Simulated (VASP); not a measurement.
Runs of VASP 6.6.1 on MgS. The structure is that of space group Fm-3m (No. 225), or close to it. The cells are those of the table. 

```csv
cell,gap on the mesh (eV),pressure (GPa)
"a = 3.698 Å, angles 59.3°, 2 atoms",2.73,0.9
"a = 3.625 Å, angles 62.0°, 2 atoms",2.48,0.9
"a = 3.735 Å, angles 58.0°, 2 atoms",2.60,0.9
"a = 3.698, b = 3.698, c = 3.716 Å, angles 59.8, 59.8, 60.3°, 2 atoms",(b),-0.6
"a = 3.716 Å, angles 58.7°, 2 atoms",2.67,0.9
"a = 3.643 Å, angles 61.3°, 2 atoms",(a),0.9
```

Alike in all rows: task electric field gradients; level PBE; potentials or basis VASP PAW PBE potentials, release 64 (Mg, S); no spin polarisation; k mesh 8 × 8 × 8; cutoff (eV) 520; smearing fermi-dirac 0.01 eV.

Q: Fill in the values left out.

A: (a) 2.58; (b) 2.69.

A k mesh can miss the band edges.

Run times: 6 timed runs behind this (inputs of 2 atoms) took 20 to 39 s of wall time each (median 26 s), on one MPI rank of Intel Xeon Platinum 8375C (Ice Lake). The hosts were shared with other jobs, which can slow a run.
